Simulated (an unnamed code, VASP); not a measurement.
**Two plane-wave programs on Ga2AsP**

The input INCAR:

```
ALGO     = Normal         # electronic algorithm
EDIFF    = 1E-6           # SCF threshold, eV
ENCUT    = 520            # plane-wave cutoff, eV
GGA      = PE             # functional
ISIF     = 2              # what is computed and relaxed
ISMEAR   = 0              # smearing method
LASPH    = T              # aspherical terms in the spheres
LCHARG   = F              # write CHGCAR
LREAL    = F              # projectors in reciprocal space
LWAVE    = F              # write WAVECAR
NBANDS   = 46             # bands
NELM     = 100            # most SCF steps
PREC     = Accurate       # precision mode
SIGMA    = 0.01           # smearing width, eV
```

File KPOINTS:

```
k-points
0
Gamma
  6 6 2
```

POSCAR

```
Ga2AsP
1.0
    3.8977782090      0.0000000000      0.0000000000
    0.0000000000      3.8977782090      0.0000000000
    0.0000000000      0.0000000000     11.0025927530
P Ga As
2 4 2
Direct
    0.5000000000      0.0000000000      0.1203587626
    0.0000000000      0.5000000000      0.8796412374
    0.5000000000      0.5000000000      0.0000000000
    0.0000000000      0.0000000000      0.7593580544
    0.5000000000      0.5000000000      0.5000000000
    0.0000000000      0.0000000000      0.2406419456
    0.5000000000      0.0000000000      0.6296054517
    0.0000000000      0.5000000000      0.3703945483
```

Input for the unnamed code:

```yaml
crystal:
  lattice:
    - [3.897778209, 0.0, 0.0]
    - [0.0, 3.897778209, 0.0]
    - [0.0, 0.0, 11.002592753]
  atoms:
    - { symbol: P, position: [0.5, 0.0, 0.1203587626] }
    - { symbol: Ga, position: [0.5, 0.5, 0.0] }
    - { symbol: P, position: [0.0, 0.5, 0.8796412374] }
    - { symbol: Ga, position: [0.0, 0.0, 0.7593580544] }
    - { symbol: As, position: [0.5, 0.0, 0.6296054517] }
    - { symbol: Ga, position: [0.5, 0.5, 0.5] }
    - { symbol: As, position: [0.0, 0.5, 0.3703945483] }
    - { symbol: Ga, position: [0.0, 0.0, 0.2406419456] }
kpoints:
  mp_grid: { grid: [6, 6, 2] }
hamiltonian:
  xc: pbe
scf:
  occupations: { method: fixed }
  n_extra_bands: 6
output:
  forces: true
  stress: true
  eigenvalues: true
```

Alike in both runs: task single point; functional PBE; k mesh 6 × 6 × 2; no spin polarisation.

|  | VASP | unnamed code |
| --- | --- | --- |
| version | VASP 6.6.1 | unnamed code |
| potentials or method | VASP PAW PBE potentials, release 64 (P, Ga_d, As) | plane waves, PAW |
| plane-wave cutoff (eV) | 520 | 420 |
| occupations | gaussian, width 0.01 eV | fixed |
| valence electrons in the cell | 72 | 92 |

```csv
,VASP,unnamed code,unnamed code less VASP
gap on the k mesh at the Fermi level (eV),1.28,1.28,-0.001
pressure (GPa),5.0,4.9,-0.12
rms of the force components (eV/Å),0.012,0.006,-0.0053
```

VASP's potentials hold 72 valence electrons a cell and the unnamed code's 92, so a difference there can come from the potentials and not from the codes.

Run times:

- unnamed code: 11 s of wall time on 2 threads of an Arm Neoverse V1, started by `dft run input.yaml --threads 2 --pin off --max-ram 3686MiB --backend cpu --events-out ev --progress --plain --runs-dir out`.

Each time is that of a single run on a host shared with other jobs, which can slow it. A time includes anything else that the run computed. The unnamed code was a development build. These times show the scale of the cost.
